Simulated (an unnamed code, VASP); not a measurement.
## Two plane-wave programs on CrSeO

The input INCAR:

```
PREC = Accurate
ENCUT = 520
EDIFF = 1E-6
ISMEAR = -1
SIGMA = 0.02
LREAL = F
LASPH = T
NELM = 120
ALGO = Normal
ISIF = 2
LWAVE = F
LCHARG = F
LDIPOL = T
IDIPOL = 3
DIPOL = 0.5 0.5 0.308
GGA = PE
NBANDS = 19
GGA_COMPAT = F
NELMDL = -8
```

Contents of KPOINTS:

```
Automatic mesh
0
Gamma
  6 6 1
```

The input POSCAR:

```
CrSeO
1.0
    3.0216951281      0.0000000000      0.0000000000
   -1.5108475640      2.6168647435      0.0000000000
    0.0000000000      0.0000000000     29.2326615688
Cr O Se
1 1 1
Direct
    0.0000000000      0.0000000000      0.3193333038
    0.3333333333      0.6666666667      0.3447612051
    0.6666666667      0.3333333333      0.2595299081
```

Input for the unnamed code:

```yaml
crystal:
  lattice:
    - [3.0216951281, 0.0, 0.0]
    - [-1.510847564, 2.6168647435, 0.0]
    - [0.0, 0.0, 29.2326615688]
  atoms:
    - { symbol: Cr, position: [0.0, 0.0, 0.3193333038] }
    - { symbol: O, position: [0.3333333333, 0.6666666667, 0.3447612051] }
    - { symbol: Se, position: [0.6666666667, 0.3333333333, 0.2595299081] }
  periodic: [true, true, false]
kpoints:
  mp_grid: { grid: [6, 6, 1] }
hamiltonian:
  xc: pbe
scf:
  occupations: { method: fermi_dirac, width: 0.02 }
  n_extra_bands: 4
output:
  forces: true
  stress: true
  eigenvalues: true
```

Alike in both runs: task single point; functional PBE; k mesh 6 × 6 × 1; occupations fermi-dirac, width 0.02 eV; no spin polarisation.

|  | VASP | unnamed code |
| --- | --- | --- |
| version | VASP 6.6.1 | unnamed code |
| potentials or method | VASP PAW PBE potentials, release 64 (Cr_pv, O, Se) | plane waves, PAW |
| plane-wave cutoff (eV) | 520 | 420 |
| valence electrons in the cell | 24 | 36 |

The unnamed code gave:

| Quantity | Value |
| --- | --- |
| rms of the force components (eV/Å) | 0.179 |

Task: Estimate VASP's values.

Result: rms of the force components (eV/Å): 0.190.

Atom by atom the forces differ by 0.012 eV/Å (rms over components). VASP's potentials hold 24 valence electrons a cell and the unnamed code's 36, so a difference there can come from the potentials and not from the codes.

The k mesh is coarse, so the values compare programs but aren't converged.

How long it took:

|  | unnamed code | VASP |
| --- | --- | --- |
| wall time | 2 s | not given |
| run on | 4 threads | 1 core |
| processor | Arm Neoverse V1 | Intel Xeon 8481C |
| launch command | `dft run input.yaml --threads 4 --pin off --max-ram 4608MiB --backend cpu --events-out ev --progress --plain --runs-dir out` | `mpirun -np 1 vasp_std > vasp.out` |

Each run was timed once on a host shared with other jobs, which can slow it. A time includes anything else that the run computed. The unnamed code was a development build.
